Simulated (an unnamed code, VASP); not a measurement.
# Te2Mo: VASP beside the unnamed code

INCAR

```
ALGO = Normal ; DIPOL = 0.5 0.5 0.285
EDIFF = 1E-6 ; ENCUT = 520
GGA = PE ; IDIPOL = 3
ISIF = 2 ; ISMEAR = -1
LASPH = T ; LCHARG = F
LDIPOL = T ; LREAL = F
LWAVE = F ; NBANDS = 20
NELM = 80 ; PREC = Accurate
SIGMA = 0.02
```

The input KPOINTS:

```
k-points
0
Gamma
  12 12 1
```

The input POSCAR:

```
Te2Mo
1.0
    3.4901339362      0.0000000000      0.0000000000
   -1.7450669681      3.0225446514      0.0000000000
    0.0000000000      0.0000000000     31.5341825584
Mo Te
1 2
Direct
    0.3333333333      0.6666666667      0.2854045759
    0.6666666667      0.3333333333      0.3429632458
    0.6666666667      0.3333333333      0.2278459061
```

Input for the unnamed code:

```yaml
crystal:
  lattice:
    - [3.4901339362, 0.0, 0.0]
    - [-1.7450669681, 3.0225446514, 0.0]
    - [0.0, 0.0, 31.5341825584]
  atoms:
    - { symbol: Mo, position: [0.3333333333, 0.6666666667, 0.2854045759] }
    - { symbol: Te, position: [0.6666666667, 0.3333333333, 0.3429632458] }
    - { symbol: Te, position: [0.6666666667, 0.3333333333, 0.2278459061] }
  periodic: [true, true, false]
kpoints:
  mp_grid: { grid: [12, 12, 1] }
  band_path:
    path:
      - [0.0, 0.0, 0.0]
      - [0.5, 0.0, 0.0]
      - [0.3333333333, 0.3333333333, 0.0]
      - [0.190104, 0.190104, 0.0]
    npoints: 1
hamiltonian:
  xc: pbe
scf:
  occupations: { method: fermi_dirac, width: 0.02 }
  n_extra_bands: 4
output:
  forces: true
  stress: true
  eigenvalues: true
```

Change from the starting cell: hydrostatic strain -2.0%.

Alike in both runs: task single point; functional PBE; k mesh 12 × 12 × 1; occupations fermi-dirac, width 0.02 eV; no spin polarisation.

```csv
,VASP,unnamed code
version,VASP 6.6.1,unnamed code
potentials or method,"VASP PAW PBE potentials, release 64 (Mo_sv, Te)","plane waves, PAW"
plane-wave cutoff (eV),520,420
valence electrons in the cell,26,46
```

The unnamed code gave:

```
gap on the k mesh at the Fermi level (eV) : 1.22
rms of the force components (eV/Å)        : 0.113
```

**Question.** Which values does VASP return?

**Answer.** gap on the k mesh at the Fermi level (eV): 1.22; rms of the force components (eV/Å): 0.119.

Atom by atom the forces differ by 0.006 eV/Å (rms over components). The functional is the same, so the differences come from potentials, cutoffs and numerics. VASP's potentials hold 26 valence electrons a cell and the unnamed code's 46, so a difference there can come from the potentials and not from the codes.

Spin-orbit coupling is off throughout.

Run times:

|  | VASP | unnamed code |
| --- | --- | --- |
| wall time | not given | 8.3 s |
| run on | 1 core | 2 threads |
| processor | Intel Xeon 6975P-C (Granite Rapids) | AMD EPYC 7R13 (Zen 3) |
| launch command | `mpirun -np 1 vasp_std > vasp.out` | `dft run input.yaml --threads 2 --pin off --max-ram 29491MiB --backend cpu --events-out ev --progress --plain --runs-dir out` |

Each time is that of a single run on a host shared with other jobs, which can slow it. A time includes anything else that the run computed. The unnamed code was a development build.
